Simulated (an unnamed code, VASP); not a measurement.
# Al9N: VASP beside the unnamed code

INCAR

```
SYSTEM = Al9N
PREC = Accurate
ENCUT = 520
EDIFF = 1E-6
ISMEAR = 0
SIGMA = 0.1
LREAL = Auto
LASPH = .True.
NELM = 60
ALGO = Normal
ISIF = 2
LWAVE = .False.
LCHARG = .True.
LDIPOL = .True.
IDIPOL = 3
DIPOL = 0.5 0.5 0.306
GGA = PE
LELF = .True.
LVHAR = .True.
LVACPOTAV = .True.
NBANDS = 48
```

File KPOINTS:

```
regular mesh
0
Gamma
  5 3 1
  0 0 0
```

POSCAR

```
Al9N
1.0
    5.7070863110      0.0000000000      0.0000000000
   -1.4267715777      9.7014842372      0.0000000000
    0.0000000000      0.0000000000     22.7903703877
Al N
18 2
Direct
    0.2662216041      0.0648864163      0.1755127245
    0.7662216041      0.0648864163      0.1755127245
    0.3354806058      0.3419224231      0.2192029851
    0.8354806058      0.3419224231      0.2192029851
    0.1493324061      0.5973296244      0.2279410371
    0.6493324061      0.5973296244      0.2279410371
    0.4631842064      0.8527368258      0.2366790893
    0.9631842064      0.8527368258      0.2366790893
    0.0319772075      0.1277109158      0.2808262501
    0.5319772075      0.1277109158      0.2808262501
    0.0997917578      0.4042231245      0.3301071117
    0.5997917578      0.4042231245      0.3301071117
    0.4144000538      0.6596656467      0.3369822073
    0.9144000538      0.6596656467      0.3369822073
    0.2263076930      0.9110819227      0.3449259125
    0.7263076930      0.9110819227      0.3449259125
    0.2962427187      0.1814071959      0.3857054641
    0.7962427187      0.1814071959      0.3857054641
    0.3799362750      0.9110819227      0.5173400075
    0.5726791109      0.9110819227      0.5173400075
```

Input for the unnamed code:

```yaml
crystal:
  lattice:
    - [5.707086311, 0.0, 0.0]
    - [-1.4267715777, 9.7014842372, 0.0]
    - [0.0, 0.0, 22.7903703877]
  atoms:
    - { symbol: Al, position: [0.2662216041, 0.0648864163, 0.1755127245] }
    - { symbol: Al, position: [0.7662216041, 0.0648864163, 0.1755127245] }
    - { symbol: Al, position: [0.3354806058, 0.3419224231, 0.2192029851] }
    - { symbol: Al, position: [0.8354806058, 0.3419224231, 0.2192029851] }
    - { symbol: Al, position: [0.1493324061, 0.5973296244, 0.2279410371] }
    - { symbol: Al, position: [0.6493324061, 0.5973296244, 0.2279410371] }
    - { symbol: Al, position: [0.4631842064, 0.8527368258, 0.2366790893] }
    - { symbol: Al, position: [0.9631842064, 0.8527368258, 0.2366790893] }
    - { symbol: Al, position: [0.0319772075, 0.1277109158, 0.2808262501] }
    - { symbol: Al, position: [0.5319772075, 0.1277109158, 0.2808262501] }
    - { symbol: Al, position: [0.0997917578, 0.4042231245, 0.3301071117] }
    - { symbol: Al, position: [0.5997917578, 0.4042231245, 0.3301071117] }
    - { symbol: Al, position: [0.4144000538, 0.6596656467, 0.3369822073] }
    - { symbol: Al, position: [0.9144000538, 0.6596656467, 0.3369822073] }
    - { symbol: Al, position: [0.226307693, 0.9110819227, 0.3449259125] }
    - { symbol: Al, position: [0.726307693, 0.9110819227, 0.3449259125] }
    - { symbol: Al, position: [0.2962427187, 0.1814071959, 0.3857054641] }
    - { symbol: Al, position: [0.7962427187, 0.1814071959, 0.3857054641] }
    - { symbol: "N", position: [0.379936275, 0.9110819227, 0.5173400075] }
    - { symbol: "N", position: [0.5726791109, 0.9110819227, 0.5173400075] }
basis:
  ecutwfc: 420
kpoints:
  mp_grid: { grid: [5, 3, 1] }
hamiltonian:
  xc: pbe
  pseudopotentials: { kind: paw, paw: { folder: soft_1 } }
scf:
  occupations: { method: gaussian, width: 0.1 }
output:
  forces: true
  eigenvalues: true
efield:
  axis: 3
  dipole_correction: true
  ramp_width: 0.04
```

Alike in both runs: task single point; functional PBE; k mesh 5 × 3 × 1; occupations gaussian, width 0.1 eV; no spin polarisation.

|  | VASP | unnamed code |
| --- | --- | --- |
| version | VASP 6.6.1 | unnamed code |
| potentials or method | VASP PAW PBE potentials, release 64 (Al, N) | scalar-relativistic, plane waves, PAW |
| plane-wave cutoff (eV) | 520 | 420 |
| valence electrons in the cell | 64 | 64 |

|  | VASP | unnamed code | unnamed code less VASP |
| --- | --- | --- | --- |
| gap on the k mesh at the Fermi level (eV) | none | none | - |
| rms of the force components (eV/Å) | 0.402 | 0.084 | -0.3173 |
| work function, face that differs most (eV) | 4.16 | 4.15 | -0.002 |

Atom by atom the forces differ by 0.328 eV/Å (rms over components). A gap of «none» marks a metal or a gap that the smearing closes. One of these differences is far larger than is usual between the two programs; its cause wasn't traced.

Noted on VASP's run: the standard files for N, O and F lose accuracy on very short bonds.

Time and hardware:

|  | VASP | unnamed code |
| --- | --- | --- |
| wall time | not given | 23 s |
| run on | 1 core | 1 thread |
| processor | Intel Xeon 8259CL | AMD EPYC 9R45 (Zen 5) |
| launch command | `mpirun -np 1 vasp_std > vasp.out` | `dft run input.yaml --threads 1 --pin off --max-ram 3072MiB --backend cpu --events-out ev --progress --plain --runs-dir out` |

Each run was timed once on a shared host, so it is rough. A time includes anything else that the run computed. The unnamed code was a development build. These times show the scale of the cost.
